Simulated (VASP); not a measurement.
# YB3 (Fm-3m) in VASP: single point with PBE

Aim: the single point of YB3 with PBE.

Program: VASP 6.6.1. These are calculated values, not measurements. Logs are shortened: lines on timing, memory, paths and dates and some standing lists are left out, and cuts for length are marked.

## Step 1: The cell of the first run

The structure is cubic, space group Fm-3m (No. 225). Conventional cell: a = 5.690 Å, b = 5.690 Å, c = 5.690 Å, α = 90.00°, β = 90.00°, γ = 90.00°. Y (site symmetry m-3m) has 14 B at 2.46 to 2.84 Å within 3.3 Å. Within 3.3 Å of B (site symmetry m-3m) lie 8 B at 2.46 Å and 6 Y at 2.84 Å. Within 3.3 Å of B (site symmetry -43m) lie 4 Y at 2.46 Å and 10 B at 2.46 to 2.84 Å.

## Step 2: Single point, PBE

The input, INCAR:

```
ALGO     = Normal         # electronic algorithm
EDIFF    = 1E-6           # SCF threshold, eV
ENCUT    = 500            # plane-wave cutoff, eV
GGA      = PE             # functional
GGA_COMPAT= False        
ISIF     = 2              # what is computed and relaxed
ISMEAR   = 0              # smearing method
LASPH    = True           # aspherical terms in the spheres
LCHARG   = False          # write CHGCAR
LREAL    = False          # projectors in reciprocal space
LWAVE    = False          # write WAVECAR
NBANDS   = 18             # bands
NELM     = 120            # most SCF steps
PREC     = Accurate       # precision mode
SIGMA    = 0.1            # smearing width, eV
```

The input, KPOINTS:

```
k-points
0
Gamma
  14 14 14
```

The input, POSCAR:

```
YB3
1.0
    0.0000000000      2.8448519142      2.8448519142
    2.8448519142      0.0000000000      2.8448519142
    2.8448519142      2.8448519142      0.0000000000
Y B
1 3
Direct
    0.0000000000      0.0000000000      0.0000000000
    0.5000000000      0.5000000000      0.5000000000
    0.2500000000      0.2500000000      0.2500000000
    0.7500000000      0.7500000000      0.7500000000
```

Potentials or basis: VASP PAW PBE potentials, release 64 (Y_sv, B).

Started as:

```sh
cat potpaw_PBE.64/Y_sv/POTCAR potpaw_PBE.64/B/POTCAR > POTCAR
mpirun -np 1 vasp_std > vasp.out
```

OUTCAR:

```text
EDIFF = 1E-6
   ENCUT = 500
   GGA = PE
   ISIF = 2
   ISMEAR = 0
   LASPH = True
   LREAL = False
   NELM = 120
   PREC = Accurate

 ion  position               nearest neighbor table
   1  0.000  0.000  0.000-   3 2.46   4 2.46   4 2.46   4 2.46   4 2.46   3 2.46   3 2.46   3 2.46
                             2 2.84   2 2.84   2 2.84   2 2.84   2 2.84   2 2.84
   2  0.500  0.500  0.500-   1 2.84   1 2.84   1 2.84   1 2.84   1 2.84   1 2.84
   3  0.250  0.250  0.250-   1 2.46   1 2.46   1 2.46   1 2.46
   4  0.750  0.750  0.750-   1 2.46   1 2.46   1 2.46   1 2.46

  LATTYP: Found a face centered cubic cell.
 ALAT       =     5.6897038284

  Lattice vectors:

 A1 = (   0.0000000000,   2.8448519142,   2.8448519142)
 A2 = (   2.8448519142,   0.0000000000,   2.8448519142)
 A3 = (   2.8448519142,   2.8448519142,   0.0000000000)

Analysis of symmetry for initial positions (statically):
=====================================================================
 Subroutine PRICEL returns:
 Original cell was already a primitive cell.

 Routine SETGRP: Setting up the symmetry group for a
 face centered cubic supercell.

 Subroutine GETGRP returns: Found 48 space group operations
 (whereof 48 operations were pure point group operations)
 out of a pool of 48 trial point group operations.

The static configuration has the point symmetry O_h .

Analysis of symmetry for dynamics (positions and initial velocities):
=====================================================================
 Subroutine PRICEL returns:
 Original cell was already a primitive cell.

 Routine SETGRP: Setting up the symmetry group for a
 face centered cubic supercell.

 Subroutine GETGRP returns: Found 48 space group operations
 (whereof 48 operations were pure point group operations)
 out of a pool of 48 trial point group operations.

The dynamic configuration has the point symmetry O_h .

 Subroutine INISYM returns: Found 48 space group operations
 (whereof 48 operations are pure point group operations),
 and found     1 'primitive' translations

----------------------------------------------------------------------------------------

                                     Primitive cell

  volume of cell :      46.0478

  direct lattice vectors                    reciprocal lattice vectors
     0.000000000  2.844851914  2.844851914    -0.175756073  0.175756073  0.175756073
     2.844851914  0.000000000  2.844851914     0.175756073 -0.175756073  0.175756073
     2.844851914  2.844851914  0.000000000     0.175756073  0.175756073 -0.175756073

  length of vectors
     4.023228160  4.023228160  4.023228160     0.304418448  0.304418448  0.304418448

  position of ions in fractional coordinates (direct lattice)
     0.000000000  0.000000000  0.000000000
     0.500000000  0.500000000  0.500000000
     0.250000000  0.250000000  0.250000000
     0.750000000  0.750000000  0.750000000

  ion indices of the primitive-cell ions
   primitive index   ion index
                 1           1
                 2           2
                 3           3
                 4           4

----------------------------------------------------------------------------------------

 KPOINTS: k-points

Automatic generation of k-mesh.
 Grid dimensions read from file:
 generate k-points for:   14   14   14

 Generating k-lattice:

  Cartesian coordinates                     Fractional coordinates (reciprocal lattice)
    -0.012554005  0.012554005  0.012554005     0.071428571  0.000000000  0.000000000
     0.012554005 -0.012554005  0.012554005     0.000000000  0.071428571  0.000000000
     0.012554005  0.012554005 -0.012554005     0.000000000  0.000000000  0.071428571

  Length of vectors
     0.021744175  0.021744175  0.021744175

  Shift w.r.t. Gamma in fractional coordinates (k-lattice)
     0.000000000  0.000000000  0.000000000

 Subroutine IBZKPT returns following result:
 ===========================================

 Found    104 irreducible k-points:

 Following reciprocal coordinates:
            Coordinates               Weight
  0.000000  0.000000  0.000000      1.000000
  0.071429  0.000000  0.000000      8.000000
  0.142857  0.000000  0.000000      8.000000
  0.214286  0.000000  0.000000      8.000000
  0.285714  0.000000  0.000000      8.000000
  0.357143  0.000000  0.000000      8.000000
[... 16 lines left out ...]
  0.214286  0.142857  0.000000     24.000000
  0.285714  0.142857  0.000000     24.000000
 [... further k-points ...]
   k-points           NKPTS =    104   k-points in BZ     NKDIM =    104   number of bands    NBANDS=     18
   number of dos      NEDOS =    301   number of ions     NIONS =      4
   total plane-waves  NPLWV =  27000
   dimension x,y,z NGX =    30 NGY =   30 NGZ =   30
   dimension x,y,z NGXF=    60 NGYF=   60 NGZF=   60
   ions per type =               1   3
   NGX,Y,Z   is equivalent  to a cutoff of  12.40, 12.40, 12.40 a.u.
   NGXF,Y,Z  is equivalent  to a cutoff of  24.79, 24.79, 24.79 a.u.
 SYSTEM =  unknown system
   PREC   = accura    normal or accurate (medium, high low for compatibility)
   ISTART =      0    job   : 0-new  1-cont  2-samecut
   ICHARG =      2    charge: 1-file 2-atom 10-const
   ISPIN  =      1    spin polarized calculation?
   LNONCOLLINEAR =      F non collinear calculations
   LSORBIT =      F    spin-orbit coupling
   LASPH  =      T    aspherical Exc in radial PAW
   ENCUT  =  500.0 eV  36.75 Ry    6.06 a.u.   7.34  7.34  7.34*2*pi/ulx,y,z
   NELM   =    120;   NELMIN=  2; NELMDL= -5     # of ELM steps
   EDIFF  = 0.1E-05   stopping-criterion for ELM
   LREAL  =      F    real-space projection
   EDIFFG = 0.1E-04   stopping-criterion for IOM
   NSW    =      0    number of steps for IOM
   IBRION =     -1    ionic relax: 0-MD 1-quasi-New 2-CG
   NFREE  =      0    steps in history (QN), initial steepest desc. (CG)
   ISIF   =      2    stress and relaxation
   ISYM   =      2    0-nonsym 1-usesym 2-fastsym
   POTIM  = 0.5000    time-step for ionic-motion
   TEBEG  =    0.0;   TEEND  =   0.0 temperature during run
   PSTRESS=    0.0 pullay stress
   NELECT =      20.0000    total number of electrons
   NUPDOWN=      -1.0000    fix difference up-down
   EMIN   =  10.00;   EMAX   =-10.00  energy-range for DOS
   EFERMI =   0.00;   METHOD = LEGACY
   ISMEAR =     0;   SIGMA  =   0.10  broadening in eV -4-tet -1-fermi 0-gaus
   EFERMI_NEDOS =   21; number of points for ismear=-14 and -15
   IALGO  =     38    algorithm
   IMIX   =      4    mixing-type and parameters
     AMIX     =   0.40;   BMIX     =  1.00
     AMIX_MAG =   1.60;   BMIX_MAG =  1.00
  volume/ion in A,a.u.               =      11.51        77.69
  Fermi-wavevector in a.u.,A,eV,Ry     =   1.239791  2.342865 20.913268  1.537082
  Thomas-Fermi vector in A             =   2.374259
   LORBIT       =      0    0 simple, 1 ext, 2 COOP (PROOUT), +10 PAW based schemes
   GGA     = PE    functional components
   LHFCALC =     F    Hartree Fock is set to
   AEXX    =    0.0000 exact exchange contribution
   IVDW    =     0    specifies the selected vdW correction
   LEPSILON=     F    determine dielectric tensor
   LRPA    =     F    only Hartree local field effects (RPA)
 non-spin polarized calculation
 Gauss-broadening in eV      SIGMA  =   0.10
  energy-cutoff  :      500.00
  volume of cell :       46.05
 maximum number of plane-waves:      1211
 NGX is ok and might be reduce to    30
   NGX = 15   NGY = 15   NGZ = 15

 number of electron      20.0000001 magnetization

 Free energy of the ion-electron system (eV)
  ---------------------------------------------------
  ext. energy  EPLUGINS =         0.00000000
  ---------------------------------------------------
  free energy    TOTEN  =       -21.69947248 eV

  energy without entropy =      -21.69110243  energy(sigma->0) =      -21.69528745

 E-fermi :   5.7400     XC(G=0): -11.4925

 val. band max:        5.7324903752   @ k =   0.5000   0.0000   0.0000
 cond. band min:       5.7507016004   @ k =  -0.4286   0.2143   0.0000
 fundamental gap:      0.0182112253
 Fermi energy:         5.7399754746

 k-point     1 :       0.0000    0.0000    0.0000
  band No.  band energies     occupation
      1     -35.9360      2.00000
      2     -16.0537      2.00000
      3     -16.0537      2.00000
      4     -16.0537      2.00000
      5      -5.8592      2.00000
      6       2.1668      2.00000
[... 10 lines left out ...]
     17      10.8732      0.00000
     18      10.8732      0.00000

 k-point     2 :       0.0714    0.0000    0.0000
  band No.  band energies     occupation
      1     -35.9348      2.00000
      2     -16.0751      2.00000
      3     -16.0562      2.00000
      4     -16.0562      2.00000
      5      -5.7733      2.00000
      6       1.6748      2.00000
[... 10 lines left out ...]
     17      10.7918      0.00000
     18      10.7918      0.00000

 k-point     3 :       0.1429    0.0000    0.0000
  band No.  band energies     occupation
      1     -35.9316      2.00000
      2     -16.1343      2.00000
      3     -16.0633      2.00000
      4     -16.0633      2.00000
      5      -5.5231      2.00000
      6       0.8894      2.00000
[... 10 lines left out ...]
     17      10.5398      0.00000
     18      10.5398      0.00000

 k-point     4 :       0.2143    0.0000    0.0000
  band No.  band energies     occupation
      1     -35.9269      2.00000
      2     -16.2177      2.00000
      3     -16.0734      2.00000
      4     -16.0734      2.00000
      5      -5.1290      2.00000
      6       0.1083      2.00000
[... 375 lines left out ...]
      4     -16.0809      2.00000
      5      -5.4148      2.00000
      6       0.9821      2.00000
[... 10 lines left out ...]
     17      10.0304      0.00000
     18      10.3726      0.00000

 k-point    23 :       0.2143    0.1429    0.0000
  band No.  band energies     occupation
      1     -35.9266      2.00000
      2     -16.1856      2.00000
      3     -16.0943      2.00000
      4     -16.0909      2.00000
      5      -5.1278      2.00000
      6       0.5087      2.00000
[... 10 lines left out ...]
     17      10.1032      0.00000
     18      11.1068      0.00000

 k-point    24 :       0.2857    0.1429    0.0000
  band No.  band energies     occupation
      1     -35.9221      2.00000
      2     -16.2591      2.00000
      3     -16.1073      2.00000
      4     -16.1027      2.00000
      5      -4.7104      2.00000
      6      -0.1112      2.00000
[... 10 lines left out ...]
     17      10.0779      0.00000
     18      11.9790      0.00000

 [... further k-points ...]

------------------------ aborting loop because EDIFF is reached ----------------------------------------

  FORCE on cell =-STRESS in cart. coord.  units (eV):
  Direction    XX          YY          ZZ          XY          YZ          ZX
  --------------------------------------------------------------------------------------
  -------------------------------------------------------------------------------------
  Total       -0.0503938     -0.0503938     -0.0503938      0.0000000      0.0000000     -0.0000000
  in kB       -1.7533910     -1.7533910     -1.7533910      0.0000000      0.0000000     -0.0000000
  external PRESSURE =      -1.7533910 kB  Pullay stress =       0.0000000 kB

 VOLUME and BASIS-vectors are now :
 -----------------------------------------------------------------------------
  energy-cutoff  :      500.00
  volume of cell :       46.05
      direct lattice vectors                 reciprocal lattice vectors
     0.000000000  2.844851914  2.844851914    -0.175756073  0.175756073  0.175756073
     2.844851914  0.000000000  2.844851914     0.175756073 -0.175756073  0.175756073
     2.844851914  2.844851914  0.000000000     0.175756073  0.175756073 -0.175756073

 POSITION                                       TOTAL-FORCE (eV/Angst)
 -----------------------------------------------------------------------------------
      0.00000      0.00000      0.00000        -0.000000     -0.000000     -0.000000
      2.84485      2.84485      2.84485        -0.000000     -0.000000     -0.000000
      1.42243      1.42243      1.42243         0.000000      0.000000      0.000000
      4.26728      4.26728      4.26728        -0.000000     -0.000000     -0.000000
 -----------------------------------------------------------------------------------
    total drift:                                0.000000     -0.000000     -0.000000

  FREE ENERGIE OF THE ION-ELECTRON SYSTEM (eV)
  ---------------------------------------------------
  free  energy   TOTEN  =       -21.6994724791 eV

  energy  without entropy=      -21.6911024275  energy(sigma->0) =      -21.69528745
```

Run time: 68 s. Hardware: 1 thread of Intel Xeon (Emerald Rapids), shared host; peak memory 0.24 GiB.

Results:

```
Free energy            : -21.6995 eV
Pressure               : -0.2 GPa
Band gap on the k mesh : zero (bands 10 and 11 overlap by 2.75 eV)
```
